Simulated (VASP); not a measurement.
WSeS, 6 atoms in the cell. Symmetry: P-3m1, No. 164, trigonal system. The conventional cell has a = 3.248 Å, b = 3.248 Å, c = 13.459 Å, α = 90.00°, β = 90.00°, γ = 120.00°. W (site symmetry 3m) has 3 S at 2.42 Å and 3 Se at 2.53 Å and 6 W at 3.25 Å within 3.3 Å. Se (site symmetry 3m) has 3 W at 2.53 Å and 1 S at 3.22 Å and 6 Se at 3.25 Å within 3.3 Å. S (site symmetry 3m) has 3 W at 2.42 Å and 1 Se at 3.22 Å and 6 S at 3.25 Å within 3.3 Å. 

* Program: VASP 6.6.1
* Task: single point
* Functional: PBEsol
* Potentials or basis: VASP PAW PBE potentials, release 64 (W_sv, Se, S)
* Cutoff: 500 eV
* k mesh: 5 × 5 × 1
* Occupations: fermi-dirac, width 0.01 eV
* Spin: no spin polarisation
* Dipole correction: no
* Further INCAR settings: ALGO = Normal; EDIFF = 1e-06; NBANDS = 35

Potentials or basis: VASP PAW PBE potentials, release 64 (W_sv, Se, S).

The run is started by

```bash
$ cat potpaw_PBE.64/W_sv/POTCAR potpaw_PBE.64/Se/POTCAR potpaw_PBE.64/S/POTCAR > POTCAR
$ mpirun -np 1 vasp_std > vasp.out
```

Hardware: 1 thread of Intel Xeon 8481C (shared host).

Task: How long does it take, and how much memory?

Result: Wall time 27 s on 1 thread of Intel Xeon 8481C, with other jobs on the host, peak memory 0.23 GiB. Counts: scf iterations 16, k points 5.
